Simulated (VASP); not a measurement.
# SrTe (Pm-3m) in VASP: a series of runs

The runs below take SrTe through single point, with PBE, r2SCAN.

Everything below comes from runs of VASP 6.6.1. Logs are shortened: lines on timing, memory, paths and dates and some standing lists are left out, and cuts for length are marked.

## 1. The cell of the first run

The structure is cubic, space group Pm-3m (No. 221). The conventional cell has a = 4.079 Å, b = 4.079 Å, c = 4.079 Å, α = 90.00°, β = 90.00°, γ = 90.00°. Sr (site symmetry m-3m) has 8 Te at 3.53 Å and 6 Sr at 4.08 Å within 4.6 Å. Within 4.6 Å of Te (site symmetry m-3m) lie 8 Sr at 3.53 Å and 6 Te at 4.08 Å.

## 2. Single point, PBE

File INCAR:

```
PREC = Accurate ; ENCUT = 500
EDIFF = 1E-6 ; ISMEAR = 0
SIGMA = 0.01 ; LREAL = F
LASPH = T ; NELM = 120
ALGO = Normal ; ISIF = 2
LWAVE = F ; LCHARG = T
GGA = PE ; LELF = T
LVHAR = T ; NBANDS = 15
GGA_COMPAT = F
```

File KPOINTS:

```
regular mesh
0
Gamma
  6 6 6
```

File POSCAR:

```
SrTe
1.0
    4.0789691265      0.0000000000      0.0000000000
    0.0000000000      4.0789691265      0.0000000000
    0.0000000000      0.0000000000      4.0789691265
Sr Te
1 1
Direct
    0.0000000000      0.0000000000      0.0000000000
    0.5000000000      0.5000000000      0.5000000000
```

Potentials or basis: VASP PAW PBE potentials, release 64 (Sr_sv, Te).

Run with:

```bash
$ cat potpaw_PBE.64/Sr_sv/POTCAR potpaw_PBE.64/Te/POTCAR > POTCAR
$ mpirun -np 1 vasp_std > vasp.out
```

OUTCAR:

```text
PREC = Accurate
   ENCUT = 500
   EDIFF = 1E-6
   ISMEAR = 0
   LREAL = F
   LASPH = T
   NELM = 120
   ISIF = 2
   GGA = PE

 ion  position               nearest neighbor table
   1  0.000  0.000  0.000-   2 3.53   2 3.53   2 3.53   2 3.53   2 3.53   2 3.53   2 3.53   2 3.53

   2  0.500  0.500  0.500-   1 3.53   1 3.53   1 3.53   1 3.53   1 3.53   1 3.53   1 3.53   1 3.53

  LATTYP: Found a simple cubic cell.
 ALAT       =     4.0789691265

  Lattice vectors:

 A1 = (   4.0789691265,   0.0000000000,   0.0000000000)
 A2 = (   0.0000000000,   4.0789691265,   0.0000000000)
 A3 = (   0.0000000000,   0.0000000000,   4.0789691265)

Analysis of symmetry for initial positions (statically):
=====================================================================
 Subroutine PRICEL returns:
 Original cell was already a primitive cell.

 Routine SETGRP: Setting up the symmetry group for a
 simple cubic supercell.

 Subroutine GETGRP returns: Found 48 space group operations
 (whereof 48 operations were pure point group operations)
 out of a pool of 48 trial point group operations.

The static configuration has the point symmetry O_h .

Analysis of symmetry for dynamics (positions and initial velocities):
=====================================================================
 Subroutine PRICEL returns:
 Original cell was already a primitive cell.

 Routine SETGRP: Setting up the symmetry group for a
 simple cubic supercell.

 Subroutine GETGRP returns: Found 48 space group operations
 (whereof 48 operations were pure point group operations)
 out of a pool of 48 trial point group operations.

The dynamic configuration has the point symmetry O_h .

 Subroutine INISYM returns: Found 48 space group operations
 (whereof 48 operations are pure point group operations),
 and found     1 'primitive' translations

----------------------------------------------------------------------------------------

                                     Primitive cell

  volume of cell :      67.8658

  direct lattice vectors                    reciprocal lattice vectors
     4.078969126  0.000000000  0.000000000     0.245159983  0.000000000  0.000000000
     0.000000000  4.078969126  0.000000000     0.000000000  0.245159983  0.000000000
     0.000000000  0.000000000  4.078969126     0.000000000  0.000000000  0.245159983

  length of vectors
[... 86 lines left out ...]
   TEBEG  =    0.0;   TEEND  =   0.0 temperature during run
   PSTRESS=    0.0 pullay stress
   NELECT =      16.0000    total number of electrons
   NUPDOWN=      -1.0000    fix difference up-down
   EMIN   =  10.00;   EMAX   =-10.00  energy-range for DOS
   EFERMI =   0.00;   METHOD = LEGACY
   ISMEAR =     0;   SIGMA  =   0.01  broadening in eV -4-tet -1-fermi 0-gaus
   EFERMI_NEDOS =   21; number of points for ismear=-14 and -15
   IALGO  =     38    algorithm
   IMIX   =      4    mixing-type and parameters
     AMIX     =   0.40;   BMIX     =  1.00
     AMIX_MAG =   1.60;   BMIX_MAG =  1.00
  volume/ion in A,a.u.               =      33.93       228.99
  Fermi-wavevector in a.u.,A,eV,Ry     =   1.011341  1.911158 13.916191  1.022811
  Thomas-Fermi vector in A             =   2.144385
   LORBIT       =      0    0 simple, 1 ext, 2 COOP (PROOUT), +10 PAW based schemes
   GGA     = PE    functional components
   LHFCALC =     F    Hartree Fock is set to
   AEXX    =    0.0000 exact exchange contribution
   IVDW    =     0    specifies the selected vdW correction
   LEPSILON=     F    determine dielectric tensor
   LRPA    =     F    only Hartree local field effects (RPA)
 non-spin polarized calculation
 Gauss-broadening in eV      SIGMA  =   0.01
  energy-cutoff  :      500.00
  volume of cell :       67.87
 maximum number of plane-waves:      1750
 NGX is ok and might be reduce to    30
   NGX = 15   NGY = 15   NGZ = 15

 number of electron      16.0000000 magnetization

 Free energy of the ion-electron system (eV)
  ---------------------------------------------------
  ext. energy  EPLUGINS =         0.00000000
  ---------------------------------------------------
  free energy    TOTEN  =        -7.77975872 eV

  energy without entropy =       -7.77975872  energy(sigma->0) =       -7.77975872

 E-fermi :   4.6877     XC(G=0):  -8.9702

 val. band max:        4.5815986083   @ k =   0.5000   0.5000   0.0000
 cond. band min:       5.0356153235   @ k =   0.5000   0.5000   0.0000
 fundamental gap:      0.4540167151
 Fermi energy:         4.6877230342

 k-point     1 :       0.0000    0.0000    0.0000
  band No.  band energies     occupation
      1     -31.4473      2.00000
      2     -13.3752      2.00000
      3     -13.3752      2.00000
      4     -13.3752      2.00000
      5      -6.4951      2.00000
      6       3.8550      2.00000
      7       3.8550      2.00000
      8       3.8550      2.00000
      9       5.4735      0.00000
     10       5.4735      0.00000
     11       6.3034      0.00000
     12       9.2097      0.00000
     13       9.2097      0.00000
     14       9.2097      0.00000
[... 329 lines left out ...]
      2     -13.4986      2.00000
      3     -13.4986      2.00000
      4     -13.4986      2.00000
      5      -5.1232      2.00000
      6       1.2904      2.00000
      7       1.2904      2.00000
      8       1.2904      2.00000
      9       7.9261      0.00000
     10       7.9261      0.00000
     11       7.9261      0.00000
     12      10.8105      0.00000
     13      10.8105      0.00000
     14      11.0204      0.00000
     15      11.0204      0.00000

------------------------ aborting loop because EDIFF is reached ----------------------------------------

  FORCE on cell =-STRESS in cart. coord.  units (eV):
  Direction    XX          YY          ZZ          XY          YZ          ZX
  --------------------------------------------------------------------------------------
  -------------------------------------------------------------------------------------
  Total        0.1371814      0.1371814      0.1371814      0.0000000     -0.0000000      0.0000000
  in kB        3.2385801      3.2385801      3.2385801      0.0000000     -0.0000000      0.0000000
  external PRESSURE =       3.2385801 kB  Pullay stress =       0.0000000 kB

 VOLUME and BASIS-vectors are now :
 -----------------------------------------------------------------------------
  energy-cutoff  :      500.00
  volume of cell :       67.87
      direct lattice vectors                 reciprocal lattice vectors
     4.078969126  0.000000000  0.000000000     0.245159983  0.000000000  0.000000000
     0.000000000  4.078969126  0.000000000     0.000000000  0.245159983  0.000000000
     0.000000000  0.000000000  4.078969126     0.000000000  0.000000000  0.245159983

 POSITION                                       TOTAL-FORCE (eV/Angst)
 -----------------------------------------------------------------------------------
      0.00000      0.00000      0.00000         0.000000      0.000000      0.000000
      2.03948      2.03948      2.03948         0.000000      0.000000      0.000000
 -----------------------------------------------------------------------------------
    total drift:                                0.000000     -0.000000     -0.000000

  FREE ENERGIE OF THE ION-ELECTRON SYSTEM (eV)
  ---------------------------------------------------
  free  energy   TOTEN  =        -7.7797587230 eV

  energy  without entropy=       -7.7797587230  energy(sigma->0) =       -7.77975872
```

OSZICAR:

```text
N       E                     dE             d eps       ncg     rms          rms(c)
DAV:   1     0.611615308800E+02    0.61162E+02   -0.66274E+03   600   0.903E+02
DAV:   2    -0.447859668774E+01   -0.65640E+02   -0.61103E+02   782   0.172E+02
DAV:   3    -0.783273911743E+01   -0.33541E+01   -0.33322E+01   943   0.328E+01
DAV:   4    -0.790669401591E+01   -0.73955E-01   -0.73942E-01   757   0.479E+00
DAV:   5    -0.790766889261E+01   -0.97488E-03   -0.97486E-03   867   0.523E-01    0.127E+01
DAV:   6    -0.778866921544E+01    0.11900E+00   -0.10641E-01   740   0.211E+00    0.774E+00
DAV:   7    -0.778086004554E+01    0.78092E-02   -0.16052E-01   740   0.267E+00    0.122E+00
DAV:   8    -0.777957837173E+01    0.12817E-02   -0.33135E-02   658   0.854E-01    0.538E-01
DAV:   9    -0.777952038130E+01    0.57990E-04   -0.10222E-03   747   0.248E-01    0.378E-01
DAV:  10    -0.777975746218E+01   -0.23708E-03   -0.22167E-04   628   0.927E-02    0.661E-02
DAV:  11    -0.777975822006E+01   -0.75788E-06   -0.36880E-05   810   0.332E-02    0.553E-02
DAV:  12    -0.777975872304E+01   -0.50297E-06   -0.31671E-06   642   0.784E-03
   1 F= -.77797587E+01 E0= -.77797587E+01  d E =-.959705E-53
```

stdout:

```text
POSCAR found type information on POSCAR SrTe
 POSCAR found :  2 types and       2 ions
 scaLAPACK will be used
 LDA part: xc-table for (Slater+PW92), standard interpolation
 POSCAR, INCAR and KPOINTS ok, starting setup
 FFT: planning ... GRIDC
 FFT: planning ... GRID_SOFT
 FFT: planning ... GRID
 WAVECAR not read
 entering main loop
```

It took 32 s on 1 thread of Intel Xeon 8259CL, shared host; peak memory 0.18 GiB.

What came out:

| Property | Result |
| --- | --- |
| Free energy | -7.7798 eV |
| Pressure | 0.3 GPa |
| Band gap on the k mesh | 0.45 eV |

Levels at points of the mesh, in eV from the valence-band top:
```csv
k point,band 5,band 6,band 7,band 8,band 9,band 10,band 11,band 12
"(0.00, 0.00, 0.00)",-11.08,-0.73,-0.73,-0.73,0.89,0.89,1.72,4.63
"(0.50, 0.00, 0.00)",-10.39,-4.30,-0.96,-0.96,1.82,4.16,4.92,4.97
"(0.50, 0.50, 0.00)",-10.20,-2.99,-2.99,0.00,0.45,2.85,3.05,3.05
"(0.50, 0.50, 0.50)",-9.70,-3.29,-3.29,-3.29,3.34,3.34,3.34,6.23
```

Caveat: the structure was generated, so it needn't be the stable form of SrTe; semilocal functionals underestimate gaps, and a narrow one can read as zero; spin-orbit coupling is left out, which moves the levels of the heavy elements. A k mesh can miss the band edges.

(Part 1 of 2 ends here.)
